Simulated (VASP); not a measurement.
# Al in VASP: single point with PBE

Aim: the single point of Al with PBE.

Program: VASP 6.6.1. These are calculated values, not measurements. Logs are shortened: lines on timing, memory, paths and dates and some standing lists are left out, and cuts for length are marked.

### Step 1. The cell of the first run

The cell holds a slab with vacuum, 8 atoms: a = 3.941 Å, b = 3.941 Å, c = 29.940 Å, α = 90.00°, β = 90.00°, γ = 90.00°.

### Step 2. Single point, PBE

INCAR

```
ALGO = Normal
DIPOL = 0.5 0.5 0.695
EDIFF = 1E-6
ENCUT = 400
GGA = PE
GGA_COMPAT = False
IDIPOL = 3
ISIF = 2
ISMEAR = 1
LASPH = True
LCHARG = False
LDIPOL = True
LREAL = False
LWAVE = False
NBANDS = 22
NELM = 120
NELMDL = -8
PREC = Accurate
SIGMA = 0.1
```

KPOINTS

```
k-points
0
Gamma
  8 8 1
```

POSCAR

```
Al
1.0
    3.9414296015      0.0000000000      0.0000000000
    0.0000000000      3.9414296015      0.0000000000
    0.0000000000      0.0000000000     29.9404672871
Al
8
Direct
    0.5000000000      0.5000000000      0.5965451901
    0.0000000000      0.0000000000      0.5867539514
    0.0000000000      0.5000000000      0.6616476539
    0.5000000000      0.0000000000      0.6616476539
    0.5000000000      0.5000000000      0.7299825194
    0.0000000000      0.0000000000      0.7294205967
    0.0000000000      0.5000000000      0.7985049936
    0.5000000000      0.0000000000      0.7985049936
```

Potentials or basis: VASP PAW PBE potentials, release 64 (Al).

On the command line:

```sh
> cat potpaw_PBE.64/Al/POTCAR > POTCAR
> mpirun -np 1 vasp_std > vasp.out
```

OUTCAR:

```text
EDIFF = 1E-6
   ENCUT = 400
   GGA = PE
   ISIF = 2
   ISMEAR = 1
   LASPH = True
   LREAL = False
   NELM = 120
   NELMDL = -8
   PREC = Accurate

 ion  position               nearest neighbor table
   1  0.500  0.500  0.597-   3 2.77   4 2.77   4 2.77   3 2.77   2 2.80   2 2.80   2 2.80   2 2.80

   2  0.000  0.000  0.587-   1 2.80   1 2.80   1 2.80   1 2.80   3 2.99   4 2.99   4 2.99   3 2.99

   3  0.000  0.500  0.662-   1 2.77   1 2.77   4 2.79   4 2.79   4 2.79   4 2.79   6 2.83   6 2.83
                             5 2.84   5 2.84   2 2.99   2 2.99
   4  0.500  0.000  0.662-   1 2.77   1 2.77   3 2.79   3 2.79   3 2.79   3 2.79   6 2.83   6 2.83
                             5 2.84   5 2.84   2 2.99   2 2.99
   5  0.500  0.500  0.730-   6 2.79   6 2.79   6 2.79   6 2.79   4 2.84   3 2.84   3 2.84   4 2.84
                             7 2.84   8 2.84   7 2.84   8 2.84
   6  0.000  0.000  0.729-   5 2.79   5 2.79   5 2.79   5 2.79   4 2.83   4 2.83   3 2.83   3 2.83
                             7 2.86   8 2.86   8 2.86   7 2.86
   7  0.000  0.500  0.799-   8 2.79   8 2.79   8 2.79   8 2.79   5 2.84   5 2.84   6 2.86   6 2.86

   8  0.500  0.000  0.799-   7 2.79   7 2.79   7 2.79   7 2.79   5 2.84   5 2.84   6 2.86   6 2.86

  LATTYP: Found a simple tetragonal cell.
 ALAT       =     3.9414296015
 C/A-ratio  =     7.5963470908

  Lattice vectors:

 A1 = (   3.9414296015,   0.0000000000,   0.0000000000)
 A2 = (   0.0000000000,   3.9414296015,   0.0000000000)
 A3 = (   0.0000000000,   0.0000000000,  29.9404672871)

Analysis of symmetry for initial positions (statically):
=====================================================================
 Subroutine PRICEL returns:
 Original cell was already a primitive cell.

 Routine SETGRP: Setting up the symmetry group for a
 simple tetragonal supercell.

 Subroutine GETGRP returns: Found  8 space group operations
 (whereof  8 operations were pure point group operations)
 out of a pool of 16 trial point group operations.

The static configuration has the point symmetry C_4v.

Analysis of symmetry for dynamics (positions and initial velocities):
=====================================================================
 Subroutine PRICEL returns:
 Original cell was already a primitive cell.

 Routine SETGRP: Setting up the symmetry group for a
 simple tetragonal supercell.

 Subroutine GETGRP returns: Found  8 space group operations
 (whereof  8 operations were pure point group operations)
 out of a pool of 16 trial point group operations.

The dynamic configuration has the point symmetry C_4v.

 Subroutine INISYM returns: Found  8 space group operations
[... 115 lines left out ...]
   EFERMI_NEDOS =   21; number of points for ismear=-14 and -15
   IALGO  =     38    algorithm
   IMIX   =      4    mixing-type and parameters
     AMIX     =   0.40;   BMIX     =  1.00
     AMIX_MAG =   1.60;   BMIX_MAG =  1.00
  volume/ion in A,a.u.               =      58.14       392.35
  Fermi-wavevector in a.u.,A,eV,Ry     =   0.609476  1.151742  5.054032  0.371461
  Thomas-Fermi vector in A             =   1.664685
   LORBIT       =      0    0 simple, 1 ext, 2 COOP (PROOUT), +10 PAW based schemes
   GGA     = PE    functional components
   LHFCALC =     F    Hartree Fock is set to
   AEXX    =    0.0000 exact exchange contribution
   IVDW    =     0    specifies the selected vdW correction
   LEPSILON=     F    determine dielectric tensor
   LRPA    =     F    only Hartree local field effects (RPA)
 non-spin polarized calculation
 Methfessel and Paxton  Order N= 1 SIGMA  =   0.10
  energy-cutoff  :      400.00
  volume of cell :      465.12
 maximum number of plane-waves:      8497
 NGX is ok and might be reduce to    28

 dipolmoment           0.000000      0.000000     -0.046850 electrons x Angstroem

 number of electron      24.0000001 magnetization

 dipolmoment           0.000000      0.000000      0.003398 electrons x Angstroem

 Free energy of the ion-electron system (eV)
  ---------------------------------------------------
  ext. energy  EPLUGINS =         0.00000000
  ---------------------------------------------------
  free energy    TOTEN  =       -28.08356980 eV

  energy without entropy =      -28.07942732  energy(sigma->0) =      -28.08218897

 E-fermi :  -0.7338     XC(G=0):  -3.5133

 val. band max:       -0.7796264950   @ k =   0.5000   0.0000   0.0000
 cond. band min:      -0.7299329174   @ k =   0.5000   0.2500   0.0000
 fundamental gap:      0.0496935776
 Fermi energy:        -0.7338440099

 k-point     1 :       0.0000    0.0000    0.0000
  band No.  band energies     occupation
      1     -11.5328      2.00000
      2     -10.1590      2.00000
      3      -8.1167      2.00000
      4      -5.3620      2.00000
      5      -3.0397      2.00000
      6      -3.0010      2.00000
[... 364 lines left out ...]
     21       4.7464      0.00000
     22       5.0077      0.00000

------------------------ aborting loop because EDIFF is reached ----------------------------------------

 vacuum level on the upper side and lower side of the slab       (xc-potential included)        -0.002        -0.040

  FORCE on cell =-STRESS in cart. coord.  units (eV):
  Direction    XX          YY          ZZ          XY          YZ          ZX
  --------------------------------------------------------------------------------------
  -------------------------------------------------------------------------------------
  Total        0.6673283      0.6673283     -0.0623186      0.0000000      0.0000000     -0.0000000
  in kB        2.2987091      2.2987091     -0.2146656      0.0000000      0.0000000     -0.0000000
  external PRESSURE =       1.4609176 kB  Pullay stress =       0.0000000 kB

 VOLUME and BASIS-vectors are now :
 -----------------------------------------------------------------------------
  energy-cutoff  :      400.00
  volume of cell :      465.12
      direct lattice vectors                 reciprocal lattice vectors
     3.941429601  0.000000000  0.000000000     0.253715048  0.000000000  0.000000000
     0.000000000  3.941429601  0.000000000     0.000000000  0.253715048  0.000000000
     0.000000000  0.000000000 29.940467287     0.000000000  0.000000000  0.033399612

 POSITION                                       TOTAL-FORCE (eV/Angst)
 -----------------------------------------------------------------------------------
      1.97071      1.97071     17.86084         0.000000      0.000000     -0.358256
      0.00000      0.00000     17.56769         0.000000      0.000000      0.356638
      0.00000      1.97071     19.81004         0.000000     -0.000000      0.000287
      1.97071      0.00000     19.81004         0.000000     -0.000000      0.000287
      1.97071      1.97071     21.85602         0.000000      0.000000     -0.015442
      0.00000      0.00000     21.83919         0.000000      0.000000     -0.010766
      0.00000      1.97071     23.90761         0.000000     -0.000000      0.013627
      1.97071      0.00000     23.90761         0.000000     -0.000000      0.013627
 -----------------------------------------------------------------------------------
    total drift:                               -0.000000     -0.000000     -0.000000

  FREE ENERGIE OF THE ION-ELECTRON SYSTEM (eV)
  ---------------------------------------------------
  free  energy   TOTEN  =       -28.0835698026 eV

  energy  without entropy=      -28.0794273173  energy(sigma->0) =      -28.08218897

 vacuum level on the upper side and lower side of the slab         3.452         3.414
```

stdout:

```text
POSCAR found type information on POSCAR Al
 POSCAR found :  1 types and       8 ions
 scaLAPACK will be used
 LDA part: xc-table for (Slater+PW92), standard interpolation
 POSCAR, INCAR and KPOINTS ok, starting setup
 FFT: planning ... GRIDC
 FFT: planning ... GRID_SOFT
 FFT: planning ... GRID
 WAVECAR not read
 entering main loop
```

Wall time 4.2 min (1 thread of Intel Xeon 8481C, shared host); peak memory 0.41 GiB.

What came out:

| Quantity | Value |
| --- | --- |
| Free energy | -28.0836 eV |
| Largest force | 0.358 eV/Å |
| Band gap on the k mesh | zero (bands 12 and 13 overlap by 2.08 eV) |

Forces in eV/Å, atoms in the order of the input:
```
Al   0.000  0.000 -0.358
Al   0.000  0.000  0.357
Al   0.000  0.000  0.000
Al   0.000  0.000  0.000
Al   0.000  0.000 -0.015
Al   0.000  0.000 -0.011
Al   0.000  0.000  0.014
Al   0.000  0.000  0.014
```

The gap in the log of VASP goes by the Fermi energy; the results here count the filled bands.